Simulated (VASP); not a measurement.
Input of a VASP 6.6.1 run:

The input INCAR:

```
SYSTEM = Zr
PREC = Accurate ; ENCUT = 400
EDIFF = 1E-6 ; ISMEAR = 1
SIGMA = 0.1 ; LREAL = .False.
LASPH = .True. ; NELM = 120
ALGO = Normal ; ISIF = 2
LWAVE = .False. ; LCHARG = .False.
LDIPOL = .True. ; IDIPOL = 3
DIPOL = 0.5 0.5 0.407 ; GGA = PS
IVDW = 13 ; NBANDS = 25
GGA_COMPAT = .False. ; NELMDL = -8
```

Contents of KPOINTS:

```
regular mesh
0
Gamma
  12 12 1
  0 0 0
```

File POSCAR:

```
Zr
1.0
    3.1307378595      0.0000000000      0.0000000000
   -1.5653689297      2.7112985190      0.0000000000
    0.0000000000      0.0000000000     33.1312758847
Zr
3
Direct
    0.3333333333      0.6666666667      0.3320125684
    0.6666666667      0.3333333333      0.4053171850
    0.3333333333      0.6666666667      0.4838592206
```

Potentials or basis: VASP PAW PBE potentials, release 64 (Zr_sv).

Launch:

```console
$ cat potpaw_PBE.64/Zr_sv/POTCAR > POTCAR
$ mpirun -np 1 vasp_std > vasp.out
```

Task: Estimate the dispersion energy per atom.

Result: -0.081 eV.

Task: What does it give for the largest force?

Result: 0.489 eV/Å.

Task: Estimate the band gap on the k mesh.

Result: Zero (bands 18 and 19 overlap by 0.96 eV).

Forces in eV/Å, atoms in the order of the input:
```
Zr   0.000  0.000 -0.234
Zr   0.000  0.000  0.489
Zr   0.000  0.000 -0.255
```

Caveat: the PAW data sets were made with another functional, which shifts forces and pressure a little.

The PBEsol+D4 single point behind this (3 atoms in its input) needed 2.5 min of wall time on one MPI rank of Intel Xeon 8481C. The host was shared with other jobs.
